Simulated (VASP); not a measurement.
# Al3GaAs4 (Pmm2) in VASP: a series of runs

Aim: see how the results for Al3GaAs4 move with the level of theory and the settings. Levels: PBE, r2SCAN. Tasks: single point.

Everything below comes from runs of VASP 6.6.1. Logs are shortened: lines on timing, memory, paths and dates and some standing lists are left out, and cuts for length are marked.

## 1. The cell of the first run

The structure is orthorhombic, space group Pmm2 (No. 25). The conventional cell has a = 4.057 Å, b = 8.109 Å, c = 5.726 Å, α = 90.00°, β = 90.00°, γ = 90.00°. Al (site symmetry m) has 4 As at 2.48 Å within 3.3 Å. Al (site symmetry mm2) has 4 As at 2.48 Å within 3.3 Å. As (site symmetry m) has 3 Al at 2.48 Å and 1 Ga at 2.49 Å within 3.3 Å. Within 3.3 Å of As (site symmetry mm2) lie 4 Al at 2.48 Å. As (site symmetry mm2) has 2 Al at 2.48 Å and 2 Ga at 2.49 Å within 3.3 Å. Ga (site symmetry mm2) has 4 As at 2.49 Å within 3.3 Å.

## 2. Single point, PBE

Input file INCAR:

```
SYSTEM = Al3GaAs4
PREC     = Accurate       ! precision mode
ENCUT    = 500            ! plane-wave cutoff, eV
EDIFF    = 1E-6           ! SCF threshold, eV
ISMEAR   = -1             ! smearing method
SIGMA    = 0.02           ! smearing width, eV
LREAL    = .False.        ! projectors in reciprocal space
LASPH    = .True.         ! aspherical terms in the spheres
NELM     = 120            ! most SCF steps
ALGO     = Normal         ! electronic algorithm
ISIF     = 2              ! what is computed and relaxed
LWAVE    = .False.        ! write WAVECAR
LCHARG   = .False.        ! write CHGCAR
GGA      = PE             ! functional
NBANDS   = 31             ! bands
GGA_COMPAT= .False.
```

Input file KPOINTS:

```
Automatic mesh
0
Gamma
  6 4 4
  0 0 0
```

Input file POSCAR:

```
Al3GaAs4
1.0
    4.0570913904      0.0000000000      0.0000000000
    0.0000000000      8.1094421873      0.0000000000
    0.0000000000      0.0000000000      5.7264351209
Al As Ga
3 4 1
Direct
    0.0000000000      0.7502590376      0.0000432696
    0.5000000000      0.0000000000      0.5003954750
    0.0000000000      0.2497409624      0.0000432696
    0.5000000000      0.7508015273      0.2490767531
    0.0000000000      0.0000000000      0.7498587651
    0.5000000000      0.2491984727      0.2490767531
    0.0000000000      0.5000000000      0.7516356295
    0.5000000000      0.5000000000      0.4998700851
```

Potentials or basis: VASP PAW PBE potentials, release 64 (Al, As, Ga_d).

Launch:

```bash
$ cat potpaw_PBE.64/Al/POTCAR potpaw_PBE.64/As/POTCAR potpaw_PBE.64/Ga_d/POTCAR > POTCAR
$ mpirun -np 1 vasp_std > vasp.out
```

OUTCAR:

```text
SYSTEM = Al3GaAs4
   PREC = Accurate
   ENCUT = 500
   EDIFF = 1E-6
   ISMEAR = -1
   LREAL = .False.
   LASPH = .True.
   NELM = 120
   ISIF = 2
   GGA = PE

 ion  position               nearest neighbor table
   1  0.000  0.750  0.000-   7 2.48   4 2.48   4 2.48   5 2.48
   2  0.500  0.000  0.500-   4 2.48   6 2.48   5 2.48   5 2.48
   3  0.000  0.250  0.000-   7 2.48   6 2.48   6 2.48   5 2.48
   4  0.500  0.751  0.249-   1 2.48   1 2.48   2 2.48   8 2.49
   5  0.000  0.000  0.750-   1 2.48   3 2.48   2 2.48   2 2.48
   6  0.500  0.249  0.249-   3 2.48   3 2.48   2 2.48   8 2.49
   7  0.000  0.500  0.752-   1 2.48   3 2.48   8 2.49   8 2.49
   8  0.500  0.500  0.500-   7 2.49   7 2.49   4 2.49   6 2.49

  LATTYP: Found a simple orthorhombic cell.
 ALAT       =     4.0570913904
 B/A-ratio  =     1.4114631813
 C/A-ratio  =     1.9988315290

  Lattice vectors:

 A1 = (  -4.0570913904,   0.0000000000,   0.0000000000)
 A2 = (   0.0000000000,   0.0000000000,   5.7264351209)
 A3 = (   0.0000000000,   8.1094421873,   0.0000000000)

Analysis of symmetry for initial positions (statically):
=====================================================================
 Subroutine PRICEL returns:
 Original cell was already a primitive cell.

 Routine SETGRP: Setting up the symmetry group for a
 simple orthorhombic supercell.

 Subroutine GETGRP returns: Found  4 space group operations
 (whereof  4 operations were pure point group operations)
 out of a pool of  8 trial point group operations.

The static configuration has the point symmetry C_2v.

Analysis of symmetry for dynamics (positions and initial velocities):
=====================================================================
 Subroutine PRICEL returns:
 Original cell was already a primitive cell.

 Routine SETGRP: Setting up the symmetry group for a
 simple orthorhombic supercell.

 Subroutine GETGRP returns: Found  4 space group operations
 (whereof  4 operations were pure point group operations)
 out of a pool of  8 trial point group operations.

The dynamic configuration has the point symmetry C_2v.

 Subroutine INISYM returns: Found  4 space group operations
 (whereof  4 operations are pure point group operations),
 and found     1 'primitive' translations

----------------------------------------------------------------------------------------

                                     Primitive cell

  volume of cell :     188.4040

[... 105 lines left out ...]
   NFREE  =      0    steps in history (QN), initial steepest desc. (CG)
   ISIF   =      2    stress and relaxation
   ISYM   =      2    0-nonsym 1-usesym 2-fastsym
   POTIM  = 0.5000    time-step for ionic-motion
   TEBEG  =    0.0;   TEEND  =   0.0 temperature during run
   PSTRESS=    0.0 pullay stress
   NELECT =      42.0000    total number of electrons
   NUPDOWN=      -1.0000    fix difference up-down
   EMIN   =  10.00;   EMAX   =-10.00  energy-range for DOS
   EFERMI =   0.00;   METHOD = LEGACY
   ISMEAR =    -1;   SIGMA  =   0.02  broadening in eV -4-tet -1-fermi 0-gaus
   EFERMI_NEDOS =   21; number of points for ismear=-14 and -15
   IALGO  =     38    algorithm
   IMIX   =      4    mixing-type and parameters
     AMIX     =   0.40;   BMIX     =  1.00
     AMIX_MAG =   1.60;   BMIX_MAG =  1.00
  volume/ion in A,a.u.               =      23.55       158.93
  Fermi-wavevector in a.u.,A,eV,Ry     =   0.992646  1.875830 13.406457  0.985347
  Thomas-Fermi vector in A             =   2.124473
   LORBIT       =      0    0 simple, 1 ext, 2 COOP (PROOUT), +10 PAW based schemes
   GGA     = PE    functional components
   LHFCALC =     F    Hartree Fock is set to
   AEXX    =    0.0000 exact exchange contribution
   IVDW    =     0    specifies the selected vdW correction
   LEPSILON=     F    determine dielectric tensor
   LRPA    =     F    only Hartree local field effects (RPA)
 non-spin polarized calculation
  energy-cutoff  :      500.00
  volume of cell :      188.40
 maximum number of plane-waves:      4819
 NGX is ok and might be reduce to    30
   NGX = 15   NGY = 29   NGZ = 21

 number of electron      42.0000028 magnetization

 Free energy of the ion-electron system (eV)
  ---------------------------------------------------
  ext. energy  EPLUGINS =         0.00000000
  ---------------------------------------------------
  free energy    TOTEN  =       -36.41351072 eV

  energy without entropy =      -36.41351072  energy(sigma->0) =      -36.41351072

 E-fermi :   3.9877     XC(G=0):  -9.0216

 val. band max:        3.5645940005   @ k =   0.0000   0.0000   0.0000
 cond. band min:       4.8697710180   @ k =   0.0000   0.0000   0.0000
 fundamental gap:      1.3051770175
 Fermi energy:         3.9876899316

 k-point     1 :       0.0000    0.0000    0.0000
  band No.  band energies     occupation
      1     -10.9137      2.00000
      2     -10.8936      2.00000
      3     -10.8665      2.00000
      4     -10.8271      2.00000
      5     -10.8180      2.00000
      6      -8.2908      2.00000
[... 805 lines left out ...]
     30       9.6502      0.00000
     31       9.6802      0.00000

 [... further k-points ...]

------------------------ aborting loop because EDIFF is reached ----------------------------------------

  FORCE on cell =-STRESS in cart. coord.  units (eV):
  Direction    XX          YY          ZZ          XY          YZ          ZX
  --------------------------------------------------------------------------------------
  -------------------------------------------------------------------------------------
  Total        0.1937259      0.1759575      0.1829089      0.0000000      0.0000000      0.0000000
  in kB        1.6474347      1.4963333      1.5554471      0.0000000      0.0000000      0.0000000
  external PRESSURE =       1.5664050 kB  Pullay stress =       0.0000000 kB

 VOLUME and BASIS-vectors are now :
 -----------------------------------------------------------------------------
  energy-cutoff  :      500.00
  volume of cell :      188.40
      direct lattice vectors                 reciprocal lattice vectors
     4.057091390  0.000000000  0.000000000     0.246482000  0.000000000  0.000000000
     0.000000000  8.109442187  0.000000000     0.000000000  0.123313044  0.000000000
     0.000000000  0.000000000  5.726435121     0.000000000  0.000000000  0.174628714

 POSITION                                       TOTAL-FORCE (eV/Angst)
 -----------------------------------------------------------------------------------
      0.00000      6.08418      0.00025         0.000000     -0.000483      0.000957
      2.02855      0.00000      2.86548        -0.000000      0.000000      0.000389
      0.00000      2.02526      0.00025        -0.000000      0.000483      0.000957
      2.02855      6.08858      1.42632        -0.000000      0.001571     -0.002591
      0.00000      0.00000      4.29402        -0.000000      0.000000     -0.001296
      2.02855      2.02086      1.42632        -0.000000     -0.001571     -0.002591
      0.00000      4.05472      4.30419        -0.000000      0.000000      0.002548
      2.02855      4.05472      2.86247        -0.000000      0.000000      0.001626
 -----------------------------------------------------------------------------------
    total drift:                                0.000000      0.000000      0.000107

  FREE ENERGIE OF THE ION-ELECTRON SYSTEM (eV)
  ---------------------------------------------------
  free  energy   TOTEN  =       -36.4135107183 eV

  energy  without entropy=      -36.4135107183  energy(sigma->0) =      -36.41351072
```

OSZICAR:

```text
N       E                     dE             d eps       ncg     rms          rms(c)
DAV:   1     0.226719009760E+03    0.22672E+03   -0.16289E+04  2260   0.126E+03
DAV:   2    -0.638285240050E+01   -0.23310E+03   -0.22013E+03  2481   0.298E+02
DAV:   3    -0.360146754068E+02   -0.29632E+02   -0.28801E+02  2630   0.919E+01
DAV:   4    -0.371936259713E+02   -0.11790E+01   -0.11753E+01  2936   0.196E+01
DAV:   5    -0.372173075203E+02   -0.23682E-01   -0.23675E-01  2777   0.266E+00    0.610E+00
DAV:   6    -0.365125382589E+02    0.70477E+00   -0.11103E+00  3169   0.832E+00    0.352E+00
DAV:   7    -0.364104710131E+02    0.10207E+00   -0.65215E-01  2638   0.293E+00    0.118E+00
DAV:   8    -0.364119473773E+02   -0.14764E-02   -0.55267E-02  2699   0.200E+00    0.225E-01
DAV:   9    -0.364129824538E+02   -0.10351E-02   -0.56349E-03  3088   0.865E-01    0.110E-01
DAV:  10    -0.364132700285E+02   -0.28757E-03   -0.54080E-04  2623   0.134E-01    0.569E-02
DAV:  11    -0.364135055149E+02   -0.23549E-03   -0.33721E-04  2586   0.100E-01    0.113E-02
DAV:  12    -0.364135074205E+02   -0.19057E-05   -0.14155E-05  3075   0.246E-02    0.685E-03
DAV:  13    -0.364135102058E+02   -0.27852E-05   -0.73067E-06  2591   0.126E-02    0.300E-03
DAV:  14    -0.364135107183E+02   -0.51254E-06   -0.31846E-07  1637   0.479E-03
   1 F= -.36413511E+02 E0= -.36413511E+02  d E =-.182640E-10
```

Wall time 3.9 min (1 thread of AMD EPYC 9755, shared host); peak memory 0.34 GiB.

Results:

```
Free energy            : -36.4135 eV
Pressure               : 0.2 GPa
Largest force          : 0.003 eV/Å
Band gap on the k mesh : 1.31 eV
```

Forces on the atoms (eV/Å):
```
Al   0.000  0.000  0.001
Al   0.000  0.000  0.000
Al   0.000  0.000  0.001
As   0.000  0.002 -0.003
As   0.000  0.000 -0.001
As   0.000 -0.002 -0.003
As   0.000  0.000  0.003
Ga   0.000  0.000  0.002
```

Levels at points of the mesh, in eV from the valence-band top:
```csv
k point,band 19,band 20,band 21,band 22,band 23,band 24
"(0.00, 0.00, 0.00)",-0.01,0.00,0.00,1.31,1.51,2.16
"(0.50, 0.00, 0.00)",-2.19,-0.97,-0.92,1.51,1.51,1.79
"(0.00, 0.50, 0.00)",-1.04,-0.27,-0.12,2.14,2.18,2.79
"(0.50, 0.50, 0.00)",-2.05,-2.04,-2.03,2.62,2.72,2.87
"(0.00, 0.00, 0.50)",-0.88,-0.84,-0.83,1.37,1.96,2.40
"(0.50, 0.00, 0.50)",-0.88,-0.84,-0.84,1.46,1.96,4.35
"(0.00, 0.50, 0.50)",-1.19,-1.17,-1.02,2.30,2.82,2.89
"(0.50, 0.50, 0.50)",-1.58,-1.55,-1.52,3.00,3.49,3.53
```

A k mesh can miss the band edges.

(Continued in part 2 of 2.)
